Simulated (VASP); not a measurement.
CoO, 4 atoms in the cell. The typed cell holds 4 atoms: a = 5.374 Å, b = 5.374 Å, c = 5.374 Å, α = 33.56°, β = 33.56°, γ = 33.56°. 

```yaml
Program: VASP 6.6.1
Task: single point
Functional: PBE
Potentials_or_basis: VASP PAW PBE potentials, release 64 (Co, O)
Cutoff: 600 eV
k_mesh: 3 × 3 × 3
Occupations: fermi-dirac, width 0.1 eV
Spin: collinear spin, antiferromagnetic start
Starting_moments: "[-0.95, 0.95, 0.0, 0.0] μB"
Hubbard_terms: Co d U = 5.0 eV
Dipole_correction: no
Further_INCAR_settings: ALGO = Normal; EDIFF = 1e-06; NBANDS = 27
```

Potentials or basis: VASP PAW PBE potentials, release 64 (Co, O).

Launch:

```console
$ cat potpaw_PBE.64/Co/POTCAR potpaw_PBE.64/O/POTCAR > POTCAR
$ mpirun -np 1 vasp_std > vasp.out
```

Hardware: 1 thread of Intel Xeon 8481C, with other jobs on the host.

**Question.** Estimate the wall time of this run.

**Answer.** It took 10 min on 1 thread of Intel Xeon 8481C, on a shared host, peak memory 0.41 GiB. Counts: scf iterations 61, k points 14.
